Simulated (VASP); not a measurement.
## Na2IF: single point with r2SCAN

Crystal: Na2IF.

```
F I Na
1.0
     2.01829    1.16526    6.47629
    -2.01829    1.16526    6.47629
     0.00000   -2.33052    6.47629
F I Na
1 1 2
Direct
  0.00000 0.00000 0.00000
  0.50000 0.50000 0.50000
  0.27280 0.27280 0.27280
  0.72720 0.72720 0.72720
```

| Property | Result |
| --- | --- |
| Program | VASP 6.6.1 |
| Task | single point |
| Functional | r2SCAN |
| Potentials or basis | VASP PAW PBE potentials, release 64 (F, I, Na_pv) |
| Cutoff | 520 eV |
| k mesh | 6 × 6 × 6 |
| Occupations | gaussian, width 0.01 eV |
| Spin | no spin polarisation |

The pressure is -1.0 GPa and the largest force is 0.040 eV/Å. The band gap on the k mesh is 2.51 eV.

Forces on the atoms (eV/Å):
```
F    0.000  0.000  0.000
I    0.000  0.000  0.000
Na   0.000  0.000 -0.040
Na   0.000  0.000  0.040
```

Stress tensor (GPa, compression positive):
```
-0.99  0.00  0.00
 0.00 -0.99  0.00
 0.00  0.00 -0.89
```

Levels at points of the mesh, in eV from the valence-band top:
```
           k point  band 11  band 12  band 13  band 14  band 15  band 16  band 17  band 18
(0.00, 0.00, 0.00)    -3.64    -2.08     0.00     0.00     2.51     6.42     9.10     9.10
(0.50, 0.00, 0.00)    -3.53    -3.08    -1.88    -0.76     5.21     6.17     6.46     6.73
(0.50, 0.50, 0.00)    -3.72    -2.80    -1.70    -0.74     4.79     6.03     6.41     6.91
(0.50, 0.50, 0.50)    -3.60    -2.78    -0.01    -0.01     4.17     5.83     6.76     9.15
```

It took 28 min on 1 thread of Intel Xeon 8259CL (shared host), peak memory 0.47 GiB.

Caveat: the PAW data sets were made with another functional, which shifts forces and pressure a little; spin-orbit coupling is left out, which moves the levels of the heavy elements. A k mesh can miss the band edges.
